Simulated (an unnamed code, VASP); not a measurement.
**Two plane-wave programs on C**

```
C
1.0
     2.45591    0.00000    0.00000
    -1.22796    2.12688    0.00000
     0.00000    0.00000    7.01063
C
4
Direct
  0.00000 0.00000 0.25000
  0.00000 0.00000 0.75000
  0.33333 0.66667 0.25000
  0.66667 0.33333 0.75000
```

Alike in both runs: task single point; functional r2SCAN; k mesh 15 × 15 × 5; occupations methfessel-paxton of order 1, width 0.03 eV; no spin polarisation.

|  | VASP | unnamed code |
| --- | --- | --- |
| version | VASP 6.6.1 | unnamed code |
| potentials or method | VASP PAW PBE potentials, release 64 (C) | plane waves (500 eV) with PAW, scalar-relativistic |
| plane-wave cutoff (eV) | 520 | 500 |
| valence electrons in the cell | 16 | 16 |

VASP gave:

```
pressure (GPa)                                                : 0.7
traceless stress, the component that is largest in VASP (GPa) : -0.69
```

Question: Which values does the unnamed code return?

Answer: Pressure (GPa): 0.0; traceless stress, the component that is largest in VASP (GPa): 0.07.

VASP's potentials were made for PBE, not for r2SCAN.

Run times:

|  | VASP | unnamed code |
| --- | --- | --- |
| wall time | not given | 2.2 s |
| run on | 1 core | 2 threads |
| processor | Intel Xeon 6975P-C (Granite Rapids) | Intel Xeon Platinum 8375C (Ice Lake) |
| launch command | `mpirun -np 1 vasp_std > vasp.out` | `dft run input.yaml --threads 2 --pin off --max-ram 5120MiB --backend cpu --events-out ev --progress --plain --runs-dir out` |

Each run was timed once on a shared host, so it is rough. A run may also have computed things that aren't shown. The unnamed code was a development build.
